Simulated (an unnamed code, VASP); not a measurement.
**MgO: VASP beside the unnamed code**

```
Mg O
1.0
     3.30160    0.00000    0.00000
    -1.65080    2.85927    0.00000
     0.00000    0.00000   28.00000
Mg O
1 1
Cartesian
  0.0000 1.9062 14.0000
  1.6508 0.9531 14.0000
```

Alike in both runs: functional PBE; k mesh 9 × 9 × 1; occupations gaussian, width 0.02 eV; no spin polarisation.

The unnamed code relaxed the structure, and its values are those at the end. VASP's run is a single point on that final structure, the one shown.

```csv
,VASP,unnamed code
version,VASP 6.6.1,unnamed code
potentials or method,"VASP PAW PBE potentials, release 64 (Mg, O)","scalar-relativistic, plane waves, PAW"
plane-wave cutoff (eV),520,420
valence electrons in the cell,8,16
```

VASP gave:

- gap on the k mesh at the Fermi level (eV): 3.37
- least direct gap on the mesh (eV): 3.70

**Question.** What did the unnamed code give for the same quantities?

**Answer.** gap on the k mesh at the Fermi level (eV): 3.38; least direct gap on the mesh (eV): 3.70.

VASP's potentials hold 8 valence electrons a cell and the unnamed code's 16, so a difference there can come from the potentials and not from the codes. The unnamed code's warnings: structure snapped to symmetry.

Cost of the runs:

|  | VASP | unnamed code |
| --- | --- | --- |
| wall time | not given | 4.6 s |
| run on | 1 core | 4 threads |
| processor | Intel Xeon 8259CL | Arm Neoverse N1 |
| launch command | `mpirun -np 1 vasp_std > vasp.out` | `dft run input.yaml --threads 4 --pin off --max-ram 12288MiB --backend cpu --events-out ev --progress --plain --runs-dir out` |

Each time is that of a single run on a shared host, so it is rough. The unnamed code's time covers its whole relaxation, of 2 steps. The unnamed code was a development build. These times show the scale of the cost.
